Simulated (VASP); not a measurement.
**SnSe2: relaxation of the atoms with PBE**

SnSe2:

```xyz
3
Lattice="3.8110 0.0000 0.0000 -1.9055 3.3004 0.0000 0.0000 0.0000 6.2587" Properties=species:S:1:pos:R:3 pbc="T T T"
Sn    0.0000    0.0000    0.0000
Se    0.0000    2.2003    1.6379
Se    1.9055    1.1001    4.6208
```

This cell differs from its parent crystal: z stretched by +2 %.

```
Program                : VASP 6.6.1
Task                   : relaxation of the atoms
Functional             : PBE
Potentials or basis    : VASP PAW PBE potentials, release 64 (Sn_d, Se)
Cutoff                 : 520 eV
k mesh                 : 13 × 13 × 7
Occupations            : fermi-dirac, width 0.02 eV
Spin                   : no spin polarisation
Dipole correction      : no
Further INCAR settings : ALGO = Normal; EDIFF = 1e-06; IBRION = 2; EDIFFG = -0.02; NSW = 80
```

```json
{
  "Energy gained by relaxing": "2.7 meV/atom",
  "Ionic steps": "3",
  "Pressure after relaxing": "2.2 GPa",
  "Largest force after relaxing": "0.009 eV/Å",
  "Band gap on the k mesh": "0.56 eV (least direct gap 1.10 eV)"
}
```

Forces on the atoms (eV/Å):
```
Sn   0.000  0.000  0.000
Se   0.000  0.000 -0.009
Se   0.000  0.000  0.009
```

Stress tensor (GPa, compression positive):
```
2.66 0.00 0.00
0.00 2.66 0.00
0.00 0.00 1.37
```

The path:
```csv
step,energy change (eV),largest force (eV/Å),pressure (GPa)
1,0.0000,0.2734,1.32
2,-0.0056,0.1515,1.73
3,-0.0081,0.0091,2.23
```

Final structure:
```
Sn Se
1.0
     3.81100    0.00000    0.00000
    -1.90550    3.30042    0.00000
     0.00000    0.00000    6.25872
Sn Se
1 2
Direct
  0.00000 0.00000 0.00000
  0.33333 0.66667 0.25720
  0.66667 0.33333 0.74280
```

Levels at points of the mesh, in eV from the valence-band top:
```csv
k point,band 10,band 11,band 12,band 13,band 14,band 15,band 16,band 17
"(0.00, 0.00, 0.00)",-0.51,-0.27,-0.27,-0.25,0.96,3.15,4.66,4.66
```

Wall time 89 s on 4 MPI ranks on Oxide Virtual Turin-like Processor, on a shared host, peak memory 0.3 GiB a rank.

Caveat: the cell differs from its parent crystal (z stretched by +2 %); semilocal functionals underestimate gaps, and a narrow one can read as zero; spin-orbit coupling is left out, which moves the levels of the heavy elements; this functional lacks dispersion, which binds layers or chains, so the pressure and a relaxed spacing across them are unreliable. A k mesh can miss the band edges.
